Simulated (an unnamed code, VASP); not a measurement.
# MoSe2 in VASP and in the unnamed code

INCAR

```
SYSTEM = MoSe2
PREC     = Accurate       ! precision mode
ENCUT    = 400            ! plane-wave cutoff, eV
EDIFF    = 1E-6           ! SCF threshold, eV
ISMEAR   = 0              ! smearing method
SIGMA    = 0.02           ! smearing width, eV
LREAL    = .FALSE.        ! projectors in reciprocal space
LASPH    = .TRUE.         ! aspherical terms in the spheres
NELM     = 120            ! most SCF steps
ALGO     = Normal         ! electronic algorithm
ISIF     = 2              ! what is computed and relaxed
LWAVE    = .FALSE.        ! write WAVECAR
LCHARG   = .FALSE.        ! write CHGCAR
LDIPOL   = .TRUE.       
IDIPOL   = 3            
DIPOL    = 0.5 0.5 0.500
GGA      = PE             ! functional
IVDW     = 12             ! dispersion correction
NBANDS   = 20             ! bands
GGA_COMPAT= .FALSE.      
NELMDL   = -8
```

KPOINTS

```
regular mesh
0
G
  9 9 1
  0 0 0
```

The input POSCAR:

```
MoSe2
1.0
    3.4130000000      0.0000000000      0.0000000000
   -1.7065000000      2.9557447031      0.0000000000
    0.0000000000      0.0000000000     32.6832869434
Se Mo
2 1
Direct
    0.3333333333      0.6666666667      0.4505137511
    0.3333333333      0.6666666667      0.5494634071
    0.0000000000      0.0000000000      0.4999876807
```

Input for the unnamed code:

```yaml
crystal:
  lattice:
    - [3.413, 0.0, 0.0]
    - [-1.7065, 2.9557447031, 0.0]
    - [0.0, 0.0, 32.6832869434]
  atoms:
    - { symbol: Se, position: [0.3333333333, 0.6666666667, 0.4505137511] }
    - { symbol: Mo, position: [0.0, 0.0, 0.4999876807] }
    - { symbol: Se, position: [0.3333333333, 0.6666666667, 0.5494634071] }
  periodic: [true, true, false]
basis:
  ecutwfc: 420
kpoints:
  mp_grid: { grid: [9, 9, 1] }
hamiltonian:
  xc: pbe
  pseudopotentials: { kind: paw, paw: { folder: soft_1 } }
  dispersion: d3bj
scf:
  occupations: { method: gaussian, width: 0.02 }
output:
  forces: true
  stress: true
  eigenvalues: true
```

Alike in both runs: task single point; functional PBE; dispersion D3(BJ); k mesh 9 × 9 × 1; occupations gaussian, width 0.02 eV; no spin polarisation.

```csv
,VASP,unnamed code
version,VASP 6.6.1,unnamed code
potentials or method,"VASP PAW PBE potentials, release 64 (Se, Mo_sv), cutoff 400 eV","scalar-relativistic, plane waves, PAW"
valence electrons in the cell,26,46
```

|  | VASP | unnamed code | unnamed code less VASP |
| --- | --- | --- | --- |
| gap on the k mesh at the Fermi level (eV) | 1.02 | 1.03 | +0.005 |
| least direct gap on the mesh (eV) | 1.17 | 1.17 | 0.000 |
| rms of the force components (eV/Å) | 0.128 | 0.110 | -0.0179 |

VASP's potentials hold 26 valence electrons a cell and the unnamed code's 46, so a difference there can come from the potentials and not from the codes. The unnamed code's warnings: structure snapped to symmetry.

Run times:

- unnamed code: 11 s of wall time on 2 threads of an Arm Neoverse N1, started by `dft run input.yaml --threads 2 --pin off --max-ram 6144MiB --backend cpu --events-out ev --progress --plain --runs-dir out`.

Each run was timed once on a shared host, so it is rough. A run may also have computed things that aren't shown. The unnamed code was a development build. These times show the scale of the cost.
